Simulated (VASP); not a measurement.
A run of VASP 6.6.1:

Contents of INCAR:

```
SYSTEM = Si
PREC = Accurate
ENCUT = 500
EDIFF = 1E-7
ISMEAR = -1
SIGMA = 0.05
LREAL = .False.
LASPH = .True.
NELM = 120
ALGO = Normal
ISIF = 3
LWAVE = .False.
LCHARG = .False.
IBRION = 2
NSW = 80
EDIFFG = -0.03
GGA_COMPAT = .False.
NELMIN = 4
```

Contents of KPOINTS:

```
regular mesh
0
Gamma
  11 11 11
  0 0 0
```

The input POSCAR:

```
Si
1.0
    0.0000000000      1.9750000000      1.9750000000
    1.9750000000      0.0000000000      1.9750000000
    1.9750000000      1.9750000000      0.0000000000
Si
1
Direct
    0.0000000000      0.0000000000      0.0000000000
```

Potentials or basis: VASP PAW LDA potentials, release 64 (Si).

Launch:

```bash
$ cat potpaw_LDA.64/Si/POTCAR > POTCAR
$ mpirun -np 1 vasp_std > vasp.out
```

Hardware: 1 thread of AMD EPYC 7R43 64-Core Processor (Zen 3) (shared host).

Problem. How long does it take, and how much memory?

Solution. Wall time 8.7 s on 1 thread of AMD EPYC 7R43 64-Core Processor (Zen 3), on a shared host, peak memory 0.08 GiB. Counts: scf iterations 20, k points 56, ion steps 3.
